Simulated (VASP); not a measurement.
Ni: single point with PBE

Ni:

```xyz
1
Lattice="0.0000 1.7572 1.7572 1.7572 0.0000 1.7572 1.7572 1.7572 0.0000" Properties=species:S:1:pos:R:3 pbc="T T T"
Ni    0.0000    0.0000    0.0000
```

```json
{
  "Program": "VASP 6.6.1",
  "Task": "single point",
  "Functional": "PBE",
  "Potentials or basis": "VASP PAW PBE potentials, release 64 (Ni)",
  "Cutoff": "520 eV",
  "k mesh": "15 × 15 × 15",
  "Occupations": "gaussian, width 1 eV",
  "Spin": "no spin polarisation",
  "Dipole correction": "no",
  "Further INCAR settings": "ALGO = Normal; EDIFF = 1e-07; NBANDS = 11"
}
```

```yaml
Pressure: 4.3 GPa
Band_gap_on_the_k_mesh: zero (band 5 reaches 9.35 eV, above the bottom of band 6 at 8.39 eV)
```

Levels at points of the mesh, in eV from the Fermi level:
| k point | band 1 | band 2 | band 3 | band 4 | band 5 | band 6 | band 7 | band 8 | band 9 | band 10 |
| --- | --- | --- | --- | --- | --- | --- | --- | --- | --- | --- |
| (0.00, 0.00, 0.00) | -9.15 | -2.17 | -2.17 | -2.17 | -1.09 | -1.09 | 23.57 | 27.51 | 27.51 | 27.51 |

Run time: 33 s on 1 thread of AMD EPYC 7R13, with other jobs on the host, peak memory 0.1 GiB.

Caveat: the run has no spin polarisation. Spin polarisation is off, so any magnetic state and its effect on volume and gap are missing.
